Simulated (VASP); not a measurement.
Here is a VASP 6.6.1 calculation.

Contents of INCAR:

```
  ALGO = Normal
  EDIFF = 1E-6
  ENCUT = 600
  GGA = PE
  GGA_COMPAT = False
  ISIF = 2
  ISMEAR = 0
  LASPH = True
  LCHARG = False
  LREAL = False
  LWAVE = False
  NBANDS = 25
  NELM = 120
  PREC = Accurate
  SIGMA = 0.15
```

The input KPOINTS:

```
k-points
0
Gamma
  4 4 4
```

POSCAR

```
SrZrO2
1.0
   -2.3019050580      2.3019050580      3.9864373984
    2.3019050580     -2.3019050580      3.9864373984
    2.3019050580      2.3019050580     -3.9864373984
Sr Zr O
1 1 2
Direct
    0.0000000000      0.0000000000      0.0000000000
    0.5000000000      0.5000000000      0.0000000000
    0.0011870867      0.5011870867      0.5000000000
    0.4988129133      0.9988129133      0.5000000000
```

Potentials or basis: VASP PAW PBE potentials, release 64 (Sr_sv, Zr_sv, O).

The run is started by

```sh
$ cat potpaw_PBE.64/Sr_sv/POTCAR potpaw_PBE.64/Zr_sv/POTCAR potpaw_PBE.64/O/POTCAR > POTCAR
$ mpirun -np 1 vasp_std > vasp.out
```

(1) Estimate the band gap on the k mesh.

(2) What does it give for the pressure?

Results:

(1) zero (bands 17 and 18 overlap by 0.99 eV).

(2) 0.5 GPa.

Caveat: the k points lie up to 0.39 Å⁻¹ apart, too coarse for converged energies and pressures of a metal.

Cost: the PBE single point behind this (4 atoms in its input) took 47 s (wall time) on one MPI rank of Intel Xeon 8481C. The host was shared with other jobs.
